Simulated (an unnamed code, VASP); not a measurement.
## InSe in VASP and in the unnamed code

```xyz
4
Lattice="5.6445 -2.0142 -0.2480 5.6445 2.0142 -0.2480 -1.7400 0.0000 5.7154" Properties=species:S:1:pos:R:3 pbc="T T T"
In    9.9307    0.0161   -0.1358
In   -0.3818    0.0161    5.3551
Se    6.3125   -0.0234    3.6428
Se    3.2365   -0.0234    1.5765
```

Change from the starting cell: mode 9 frozen in at -0.024 Å, strain +e along z and -e/2 along x and y +0.0467.

Alike in both runs: task single point; functional PBE; k mesh 8 × 8 × 6; occupations gaussian, width 0.05 eV; no spin polarisation.

|  | VASP | unnamed code |
| --- | --- | --- |
| version | VASP 6.6.1 | unnamed code |
| potentials or method | VASP PAW PBE potentials, release 64 (In_d, Se) | scalar-relativistic, plane waves, PAW |
| plane-wave cutoff (eV) | 520 | 420 |
| valence electrons in the cell | 38 | 58 |

```tsv
	VASP	unnamed code	unnamed code less VASP
gap on the k mesh at the Fermi level (eV)	1.21	1.22	+0.007
least direct gap on the mesh (eV)	1.34	1.35	+0.006
pressure (GPa)	0.4	0.4	-0.03
traceless stress, the component that is largest in VASP (GPa)	0.72	0.71	-0.003
rms of the force components (eV/Å)	0.124	0.126	+0.0022
```

Atom by atom the forces differ by 0.008 eV/Å (rms over components). The functional is the same, so the differences come from potentials, cutoffs and numerics. VASP's potentials hold 38 valence electrons a cell and the unnamed code's 58, so a difference there can come from the potentials and not from the codes.

Run times:

- unnamed code: 41 s of wall time on 2 threads of an Arm Neoverse N1, started by `dft run input.yaml --threads 2 --pin off --max-ram 4096MiB --backend cpu --events-out ev --progress --plain --runs-dir out`.

Each run was timed once on a shared host, so it is rough. A run may also have computed things that aren't shown. The unnamed code was a development build.
